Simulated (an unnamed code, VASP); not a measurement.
Two plane-wave programs on Si2C

The input INCAR:

```
SYSTEM = Si2C
  PREC = Accurate
  ENCUT = 600
  EDIFF = 1E-7
  ISMEAR = 0
  SIGMA = 0.1
  LREAL = .False.
  LASPH = .True.
  NELM = 80
  ALGO = Normal
  ISIF = 3
  LWAVE = .False.
  LCHARG = .False.
  GGA = PE
  IBRION = 2
  NSW = 90
  EDIFFG = -0.04
```

The input KPOINTS:

```
regular mesh
0
Gamma
  4 4 4
  0 0 0
```

File POSCAR:

```
Si2C
1.0
    0.0000000000      3.4908411300      3.4908411300
    3.4908411300      0.0000000000      3.4908411300
    3.4908411300      3.4908411300      0.0000000000
Si C
4 2
Direct
    0.3797322700      0.3797322700      0.3797322700
    0.3797322700      0.3797322700      0.8608031800
    0.3797322700      0.8608031800      0.3797322700
    0.8608031800      0.3797322700      0.3797322700
    0.0000000000      0.0000000000      0.0000000000
    0.2500000000      0.2500000000      0.2500000000
```

Input for the unnamed code:

```yaml
crystal:
  lattice:
    - [0.0, 3.49084113, 3.49084113]
    - [3.49084113, 0.0, 3.49084113]
    - [3.49084113, 3.49084113, 0.0]
  atoms:
    - { symbol: Si, position: [0.37973227, 0.37973227, 0.37973227] }
    - { symbol: Si, position: [0.37973227, 0.37973227, 0.86080318] }
    - { symbol: Si, position: [0.37973227, 0.86080318, 0.37973227] }
    - { symbol: Si, position: [0.86080318, 0.37973227, 0.37973227] }
    - { symbol: C, position: [0.0, 0.0, 0.0] }
    - { symbol: C, position: [0.25, 0.25, 0.25] }
basis:
  ecutwfc: 420
kpoints:
  mp_grid: { grid: [4, 4, 4] }
hamiltonian:
  xc: pbe
scf:
  occupations: { method: gaussian, width: 0.1 }
  lower_state_search: "off"
output:
  forces: true
  stress: true
  eigenvalues: true
relax:
  adjacent_minimum: "off"
  f_tol: 0.04
  max_steps: 70
  cell: { stress_tol: 0.4 }
```

Alike in both runs: task relaxation of cell and atoms; functional PBE; k mesh 4 × 4 × 4; occupations gaussian, width 0.1 eV; no spin polarisation.

|  | VASP | unnamed code |
| --- | --- | --- |
| version | VASP 6.6.1 | unnamed code |
| potentials or method | VASP PAW PBE potentials, release 64 (Si, C), cutoff 600 eV | scalar-relativistic, plane waves, PAW |
| valence electrons in the cell | 24 | 24 |

|  | VASP | unnamed code | unnamed code less VASP |
| --- | --- | --- | --- |
| gap on the k mesh at the Fermi level, each at its own relaxed structure (eV) | none | none | - |
| relaxed volume (Å³/atom) | 17.77 | 17.78 | +0.017 |
| relaxed length of the cell vector where the two differ most in proportion (Å) | 5.322 | 5.324 | +0.0017 |

A gap of «none» marks a metal or a gap that the smearing closes.

The k mesh is coarse, so the values compare programs but aren't converged. Noted on VASP's run: the volume moved by over 15 %.

Run times:

|  | unnamed code | VASP |
| --- | --- | --- |
| wall time | 14 s | not given |
| run on | 1 thread | 1 core |
| processor | Arm Neoverse V2 | Intel Xeon 8259CL |
| launch command | `dft run input.yaml --threads 1 --pin off --max-ram 2560MiB --backend cpu --events-out ev --progress --plain --runs-dir out` | `mpirun -np 1 vasp_std > vasp.out` |

Each run was timed once on a host shared with other jobs, which can slow it. The unnamed code's time covers its whole relaxation, of 8 steps. The unnamed code was a development build. These times show the scale of the cost.
